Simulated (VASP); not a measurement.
# WC in VASP: a series of runs

WC is run at these levels: PBE; tasks: single point.

All numbers are computed with VASP 6.6.1; they aren't measurements. Logs are shortened: lines on timing, memory, paths and dates and some standing lists are left out, and cuts for length are marked.

## Step 1: The cell of the first run

The cell holds a slab with vacuum, 16 atoms: a = 5.776 Å, b = 5.776 Å, c = 16.238 Å, α = 90.00°, β = 90.00°, γ = 120.00°.

## Step 2: Single point, PBE

Input file INCAR:

```
  ALGO = Normal
  EDIFF = 1E-6
  ENCUT = 520
  GGA = PE
  ISIF = 2
  ISMEAR = -1
  LASPH = T
  LCHARG = F
  LREAL = Auto
  LWAVE = F
  NBANDS = 86
  NELM = 60
  PREC = Accurate
  SIGMA = 0.1
```

Input file KPOINTS:

```
k-points
0
Gamma
  2 2 1
```

Input file POSCAR:

```
WC
1.0
    5.7763200806      0.0000000000      0.0000000000
   -2.8881600403      5.0024399302      0.0000000000
    0.0000000000      0.0000000000     16.2384600000
W C
8 8
Direct
    0.0000000000      0.0000000000      0.0615822000
    0.0000000000      0.0000000000      0.2395438872
    0.0000000000      0.5000000000      0.0615822000
    0.0000000000      0.5000000000      0.2395438872
    0.5000000000      0.0000000000      0.0615822000
    0.5000000000      0.0000000000      0.2395438872
    0.5000000000      0.5000000000      0.0615822000
    0.5000000000      0.5000000000      0.2395438872
    0.3333333333      0.1666666667      0.1424851967
    0.3333333333      0.1666666667      0.3085323039
    0.3333333333      0.6666666667      0.1424851967
    0.3333333333      0.6666666667      0.3085323039
    0.8333333333      0.1666666667      0.1424851967
    0.8333333333      0.1666666667      0.3085323039
    0.8333333333      0.6666666667      0.1424851967
    0.8333333333      0.6666666667      0.3085323039
```

Potentials or basis: VASP PAW PBE potentials, release 64 (W_sv, C).

The run is started by

```
> cat potpaw_PBE.64/W_sv/POTCAR potpaw_PBE.64/C/POTCAR > POTCAR
> mpirun -np 1 vasp_std > vasp.out
```

OUTCAR:

```text
EDIFF = 1E-6
   ENCUT = 520
   GGA = PE
   ISIF = 2
   ISMEAR = -1
   LASPH = T
   LREAL = Auto
   NELM = 60
   PREC = Accurate

 ion  position               nearest neighbor table
   1  0.000  0.000  0.062-   9 2.12  15 2.12  13 2.12   5 2.89   5 2.89   3 2.89   3 2.89   7 2.89
                             7 2.89   2 2.89
   2  0.000  0.000  0.240-  10 2.01  16 2.01  14 2.01   9 2.29  15 2.29  13 2.29   6 2.89   6 2.89
                             8 2.89   4 2.89   4 2.89   8 2.89   1 2.89
   3  0.000  0.500  0.062-  11 2.12  13 2.12  15 2.12   7 2.89   7 2.89   5 2.89   1 2.89   1 2.89
                             5 2.89   4 2.89
   4  0.000  0.500  0.240-  12 2.01  14 2.01  16 2.01  11 2.29  13 2.29  15 2.29   8 2.89   8 2.89
                             2 2.89   2 2.89   6 2.89   6 2.89   3 2.89
   5  0.500  0.000  0.062-  13 2.12  11 2.12   9 2.12   1 2.89   1 2.89   3 2.89   7 2.89   7 2.89
                             3 2.89   6 2.89
   6  0.500  0.000  0.240-  14 2.01  12 2.01  10 2.01  13 2.29  11 2.29   9 2.29   2 2.89   2 2.89
                             8 2.89   8 2.89   4 2.89   4 2.89   5 2.89
   7  0.500  0.500  0.062-  15 2.12   9 2.12  11 2.12   3 2.89   3 2.89   1 2.89   5 2.89   5 2.89
                             1 2.89   8 2.89
   8  0.500  0.500  0.240-  16 2.01  10 2.01  12 2.01  15 2.29   9 2.29  11 2.29   4 2.89   4 2.89
                             6 2.89   6 2.89   2 2.89   2 2.89   7 2.89
   9  0.333  0.167  0.142-   1 2.12   7 2.12   5 2.12   2 2.29   8 2.29   6 2.29
  10  0.333  0.167  0.309-   2 2.01   8 2.01   6 2.01
  11  0.333  0.667  0.142-   3 2.12   5 2.12   7 2.12   4 2.29   6 2.29   8 2.29
  12  0.333  0.667  0.309-   4 2.01   6 2.01   8 2.01
  13  0.833  0.167  0.142-   5 2.12   3 2.12   1 2.12   6 2.29   4 2.29   2 2.29
  14  0.833  0.167  0.309-   6 2.01   4 2.01   2 2.01
  15  0.833  0.667  0.142-   7 2.12   1 2.12   3 2.12   8 2.29   2 2.29   4 2.29
  16  0.833  0.667  0.309-   8 2.01   2 2.01   4 2.01

  LATTYP: Found a hexagonal cell.
 ALAT       =     5.7763200806
 C/A-ratio  =     2.8112119435

  Lattice vectors:

 A1 = (   5.7763200806,   0.0000000000,   0.0000000000)
 A2 = (  -2.8881600403,   5.0024399302,   0.0000000000)
 A3 = (   0.0000000000,   0.0000000000,  16.2384600000)

Analysis of symmetry for initial positions (statically):
=====================================================================
 Subroutine PRICEL returns following result:

  LATTYP: Found a hexagonal cell.
 ALAT       =     2.8881600403
 C/A-ratio  =     5.6224238870

  Lattice vectors:

 A1 = (   2.8881600403,   0.0000000000,   0.0000000000)
 A2 = (  -1.4440800201,   2.5012199651,   0.0000000000)
 A3 = (   0.0000000000,   0.0000000000,  16.2384600000)

   4 primitive cells build up your supercell.

 Routine SETGRP: Setting up the symmetry group for a
 hexagonal supercell.

 Subroutine GETGRP returns: Found  6 space group operations
 (whereof  6 operations were pure point group operations)
 out of a pool of 24 trial point group operations.

The static configuration has the point symmetry C_3v.

Analysis of symmetry for dynamics (positions and initial velocities):
=====================================================================
 Subroutine PRICEL returns following result:

  LATTYP: Found a hexagonal cell.
 ALAT       =     2.8881600403
 C/A-ratio  =     5.6224238870

  Lattice vectors:

 A1 = (   2.8881600403,   0.0000000000,   0.0000000000)
 A2 = (  -1.4440800201,   2.5012199651,   0.0000000000)
 A3 = (   0.0000000000,   0.0000000000,  16.2384600000)

   4 primitive cells build up your supercell.

 Routine SETGRP: Setting up the symmetry group for a
 hexagonal supercell.

 Subroutine GETGRP returns: Found  6 space group operations
 (whereof  6 operations were pure point group operations)
 out of a pool of 24 trial point group operations.

The dynamic configuration has the point symmetry C_3v.

 Subroutine INISYM returns: Found  6 space group operations
 (whereof  6 operations are pure point group operations),
 and found     4 'primitive' translations

----------------------------------------------------------------------------------------

                                     Primitive cell

  volume of cell :     117.3054

  direct lattice vectors                    reciprocal lattice vectors
     2.888160040  0.000000000  0.000000000     0.346241201  0.199902450  0.000000000
    -1.444080020  2.501219965  0.000000000     0.000000000  0.399804901  0.000000000
     0.000000000  0.000000000 16.238460000     0.000000000  0.000000000  0.061582194

  length of vectors
     2.888160040  2.888160040 16.238460000     0.399804901  0.399804901  0.061582194

  position of ions in fractional coordinates (direct lattice)
     0.000000000  0.000000000  0.061582200
     0.000000000  0.000000000  0.239543887
     0.666666667  0.333333333  0.142485197
     0.666666667  0.333333333  0.308532304

  ion indices of the primitive-cell ions
   primitive index   ion index
                 1           1
                 2           2
                 3          13
                 4          14

----------------------------------------------------------------------------------------

 KPOINTS: k-points

Automatic generation of k-mesh.
 Grid dimensions read from file:
 generate k-points for:    2    2    1

 Generating k-lattice:

  Cartesian coordinates                     Fractional coordinates (reciprocal lattice)
     0.086560300  0.049975613  0.000000000     0.500000000  0.000000000  0.000000000
     0.000000000  0.099951225  0.000000000     0.000000000  0.500000000  0.000000000
     0.000000000  0.000000000  0.061582194     0.000000000  0.000000000  1.000000000

  Length of vectors
     0.099951225  0.099951225  0.061582194

  Shift w.r.t. Gamma in fractional coordinates (k-lattice)
     0.000000000  0.000000000  0.000000000

 Subroutine IBZKPT returns following result:
 ===========================================

 Found      2 irreducible k-points:

 Following reciprocal coordinates:
            Coordinates               Weight
  0.000000  0.000000  0.000000      1.000000
  0.500000  0.000000  0.000000      3.000000
   k-points           NKPTS =      2   k-points in BZ     NKDIM =      2   number of bands    NBANDS=     86
   number of dos      NEDOS =    301   number of ions     NIONS =     16
   total plane-waves  NPLWV = 290304
   dimension x,y,z NGX =    48 NGY =   48 NGZ =  126
   dimension x,y,z NGXF=    96 NGYF=   96 NGZF=  252
   ions per type =               8   8
   NGX,Y,Z   is equivalent  to a cutoff of  13.81, 13.81, 12.90 a.u.
   NGXF,Y,Z  is equivalent  to a cutoff of  27.63, 27.63, 25.80 a.u.
 SYSTEM =  unknown system
   PREC   = accura    normal or accurate (medium, high low for compatibility)
   ISTART =      0    job   : 0-new  1-cont  2-samecut
   ICHARG =      2    charge: 1-file 2-atom 10-const
   ISPIN  =      1    spin polarized calculation?
   LNONCOLLINEAR =      F non collinear calculations
   LSORBIT =      F    spin-orbit coupling
   LASPH  =      T    aspherical Exc in radial PAW
   ENCUT  =  520.0 eV  38.22 Ry    6.18 a.u.  10.74 10.74 30.19*2*pi/ulx,y,z
   NELM   =     60;   NELMIN=  2; NELMDL= -5     # of ELM steps
   EDIFF  = 0.1E-05   stopping-criterion for ELM
   LREAL  =      T    real-space projection
   EDIFFG = 0.1E-04   stopping-criterion for IOM
   NSW    =      0    number of steps for IOM
   IBRION =     -1    ionic relax: 0-MD 1-quasi-New 2-CG
   NFREE  =      0    steps in history (QN), initial steepest desc. (CG)
   ISIF   =      2    stress and relaxation
   ISYM   =      2    0-nonsym 1-usesym 2-fastsym
   POTIM  = 0.5000    time-step for ionic-motion
   TEBEG  =    0.0;   TEEND  =   0.0 temperature during run
   PSTRESS=    0.0 pullay stress
   NELECT =     144.0000    total number of electrons
   NUPDOWN=      -1.0000    fix difference up-down
   EMIN   =  10.00;   EMAX   =-10.00  energy-range for DOS
   EFERMI =   0.00;   METHOD = LEGACY
   ISMEAR =    -1;   SIGMA  =   0.10  broadening in eV -4-tet -1-fermi 0-gaus
   EFERMI_NEDOS =   21; number of points for ismear=-14 and -15
   IALGO  =     38    algorithm
   IMIX   =      4    mixing-type and parameters
     AMIX     =   0.40;   BMIX     =  1.00
     AMIX_MAG =   1.60;   BMIX_MAG =  1.00
  volume/ion in A,a.u.               =      29.33       197.90
  Fermi-wavevector in a.u.,A,eV,Ry     =   1.104256  2.086741 16.590683  1.219381
  Thomas-Fermi vector in A             =   2.240726
   LORBIT       =      0    0 simple, 1 ext, 2 COOP (PROOUT), +10 PAW based schemes
   GGA     = PE    functional components
   LHFCALC =     F    Hartree Fock is set to
   AEXX    =    0.0000 exact exchange contribution
   IVDW    =     0    specifies the selected vdW correction
   LEPSILON=     F    determine dielectric tensor
   LRPA    =     F    only Hartree local field effects (RPA)
 non-spin polarized calculation
  energy-cutoff  :      520.00
  volume of cell :      469.22
 maximum number of plane-waves:     12661
 NGX is ok and might be reduce to    48

 number of electron     143.9999977 magnetization

 Free energy of the ion-electron system (eV)
  ---------------------------------------------------
  ext. energy  EPLUGINS =         0.00000000
  ---------------------------------------------------
  free energy    TOTEN  =      -162.83777757 eV

  energy without entropy =     -162.52597355  energy(sigma->0) =     -162.68187556

 E-fermi :   0.4802     XC(G=0):  -6.0777

 val. band max:        0.4604918542   @ k =   0.5000   0.0000   0.0000
 cond. band min:       0.6256158324   @ k =   0.0000   0.0000   0.0000
 fundamental gap:      0.1651239782
 Fermi energy:         0.4802064566

 k-point     1 :       0.0000    0.0000    0.0000
  band No.  band energies     occupation
      1     -73.6312      2.00000
      2     -73.5700      2.00000
      3     -73.5700      2.00000
      4     -73.5700      2.00000
      5     -73.3191      2.00000
      6     -73.2534      2.00000
[... 76 lines left out ...]
     83       3.5608      0.00000
     84       3.8641      0.00000

 k-point     2 :       0.5000    0.0000    0.0000
  band No.  band energies     occupation
      1     -73.6007      2.00000
      2     -73.6007      2.00000
      3     -73.5700      2.00000
      4     -73.5700      2.00000
      5     -73.2863      2.00000
      6     -73.2863      2.00000
[... 76 lines left out ...]
     83       2.3870      0.00000
     84       2.3870      0.00000
 [bands above 84 left out]

------------------------ aborting loop because EDIFF is reached ----------------------------------------

  FORCE on cell =-STRESS in cart. coord.  units (eV):
  Direction    XX          YY          ZZ          XY          YZ          ZX
  --------------------------------------------------------------------------------------
  -------------------------------------------------------------------------------------
  Total        9.6721094      9.6721094      1.1874423      0.0000000      0.0000000      0.0000000
  in kB       33.0258352     33.0258352      4.0545731      0.0000000      0.0000000      0.0000000
  external PRESSURE =      23.3687478 kB  Pullay stress =       0.0000000 kB

 VOLUME and BASIS-vectors are now :
 -----------------------------------------------------------------------------
  energy-cutoff  :      520.00
  volume of cell :      469.22
      direct lattice vectors                 reciprocal lattice vectors
     5.776320081  0.000000000  0.000000000     0.173120600  0.099951225  0.000000000
    -2.888160040  5.002439930  0.000000000     0.000000000  0.199902450  0.000000000
     0.000000000  0.000000000 16.238460000     0.000000000  0.000000000  0.061582194

 POSITION                                       TOTAL-FORCE (eV/Angst)
 -----------------------------------------------------------------------------------
      0.00000      0.00000      1.00000        -0.000000      0.000000     -0.041581
      0.00000      0.00000      3.88982         0.000000     -0.000000     -0.090110
     -1.44408      2.50122      1.00000        -0.000000      0.000000     -0.041581
     -1.44408      2.50122      3.88982        -0.000000     -0.000000     -0.090110
      2.88816      0.00000      1.00000        -0.000000      0.000000     -0.041581
      2.88816      0.00000      3.88982         0.000000     -0.000000     -0.090110
[... 8 lines left out ...]
      2.88816      3.33496      2.31374         0.000000      0.000000     -0.036020
      2.88816      3.33496      5.01009         0.000000      0.000000      0.167711
 -----------------------------------------------------------------------------------
    total drift:                                0.000000     -0.000000     -0.052541

  FREE ENERGIE OF THE ION-ELECTRON SYSTEM (eV)
  ---------------------------------------------------
  free  energy   TOTEN  =      -162.8377775655 eV

  energy  without entropy=     -162.5259735469  energy(sigma->0) =     -162.68187556
```

It took 3.1 min on 1 thread of AMD EPYC 9R45 (Zen 5), shared host; peak memory 0.56 GiB.

What came out:

```
Free energy            : -162.8378 eV
Largest force          : 0.168 eV/Å
Band gap on the k mesh : zero (bands 72 and 73 overlap by 0.27 eV)
```

Forces in eV/Å, atoms in the order of the input:
```
W    0.000  0.000 -0.042
W    0.000  0.000 -0.090
W    0.000  0.000 -0.042
W    0.000  0.000 -0.090
W    0.000  0.000 -0.042
W    0.000  0.000 -0.090
W    0.000  0.000 -0.042
W    0.000  0.000 -0.090
C    0.000  0.000 -0.036
C    0.000  0.000  0.168
C    0.000  0.000 -0.036
C    0.000  0.000  0.168
C    0.000  0.000 -0.036
C    0.000  0.000  0.168
C    0.000  0.000 -0.036
C    0.000  0.000  0.168
```

Caveat: the k points lie up to 0.63 Å⁻¹ apart; there is no dipole correction, which matters where the two faces differ; spin-orbit coupling is left out, which moves the levels of the heavy elements.

## Step 3: Single point, PBE

Input file INCAR:

```
SYSTEM = WC
  PREC = Accurate
  ENCUT = 520
  EDIFF = 1E-6
  ISMEAR = -1
  SIGMA = 0.1
  LREAL = Auto
  LASPH = .True.
  NELM = 100
  ALGO = Normal
  ISIF = 2
  LWAVE = .False.
  LCHARG = .True.
  GGA = PE
  LELF = .True.
  LVHAR = .True.
  NBANDS = 86
```

Input file KPOINTS:

```
Automatic mesh
0
Gamma
  2 2 1
  0 0 0
```

Input file POSCAR:

```
WC
1.0
    5.7763200000      0.0000000000      0.0000000000
   -2.8881600000      5.0024400000      0.0000000000
    0.0000000000      0.0000000000     16.2384600000
W C
8 8
Direct
    0.0000000000      0.0000000000      0.0615821944
   -0.0079908171     -0.0053174051      0.2366111072
   -0.0000054614      0.4999960020      0.0615821944
   -0.0005931616      0.5006556800      0.2415869485
    0.5000069248      0.0000000000      0.0615821944
    0.5093585138      0.0083159418      0.2411189238
    0.5000014634      0.4999960020      0.0615821944
    0.4940220866      0.4890413478      0.2370668154
    0.3311523502      0.1726157635      0.1419900656
    0.3175394055      0.1609014801      0.3068579163
    0.3253647636      0.6764898729      0.1447920554
    0.3459092966      0.6740910436      0.3087546479
    0.8338239486      0.1742749538      0.1415097244
    0.8442450775      0.1668985535      0.3091118246
    0.8193181157      0.6539608671      0.1445087773
    0.8140266614      0.6594781747      0.3098446528
```

Potentials or basis: VASP PAW PBE potentials, release 64 (W_sv, C).

The run is started by

```
> cat potpaw_PBE.64/W_sv/POTCAR potpaw_PBE.64/C/POTCAR > POTCAR
> mpirun -np 1 vasp_std > vasp.out
```

Run time: 6.1 min. Hardware: 1 thread of AMD EPYC 9R45 (Zen 5), shared host; peak memory 0.59 GiB.

The run converged. Its results:

| Property | Result |
| --- | --- |
| Free energy | -162.4858 eV |
| Largest force | 1.784 eV/Å |
| Band gap on the k mesh | zero (bands 72 and 73 overlap by 0.34 eV) |

Forces in eV/Å, atoms in the order of the input:
```
W   -0.246 -0.217 -0.134
W    0.634 -0.180  0.825
W   -0.179  0.393  0.178
W   -0.011  0.514 -0.295
W   -0.254  0.067  0.175
W   -1.099 -1.024 -0.488
W   -0.522  0.161 -0.165
W   -0.756  1.356  0.880
C    0.256 -0.624 -0.235
C    0.644 -0.274  0.242
C    0.785 -0.500 -0.353
C   -0.447 -0.309 -0.147
C    0.176 -0.454  0.244
C   -0.473  0.002  0.309
C    0.601  0.775 -0.616
C    0.891  0.313 -0.420
```

Levels at points of the mesh, in eV from the Fermi level:
| k point | band 69 | band 70 | band 71 | band 72 | band 73 | band 74 | band 75 | band 76 | band 77 | band 78 |
| --- | --- | --- | --- | --- | --- | --- | --- | --- | --- | --- |
| (0.00, 0.00, 0.00) | 0.10 | 0.12 | 0.18 | 0.20 | 0.31 | 1.01 | 1.47 | 1.48 | 1.53 | 2.06 |
| (0.50, 0.00, 0.00) | -1.32 | -1.28 | -0.62 | -0.60 | -0.01 | 0.03 | 1.03 | 1.03 | 1.34 | 1.38 |
| (0.00, 0.50, 0.00) | -1.28 | -1.23 | -0.63 | -0.60 | -0.01 | 0.00 | 1.03 | 1.06 | 1.32 | 1.38 |
| (0.50, 0.50, 0.00) | -1.22 | -1.19 | -0.61 | -0.54 | -0.14 | 0.03 | 1.05 | 1.08 | 1.34 | 1.37 |

Caveat: the k points lie up to 0.63 Å⁻¹ apart; there is no dipole correction, which matters where the two faces differ; spin-orbit coupling is left out, which moves the levels of the heavy elements.

(Continued in part 2 of 2.)

The gap in the log of VASP goes by the Fermi energy; the results here count the filled bands.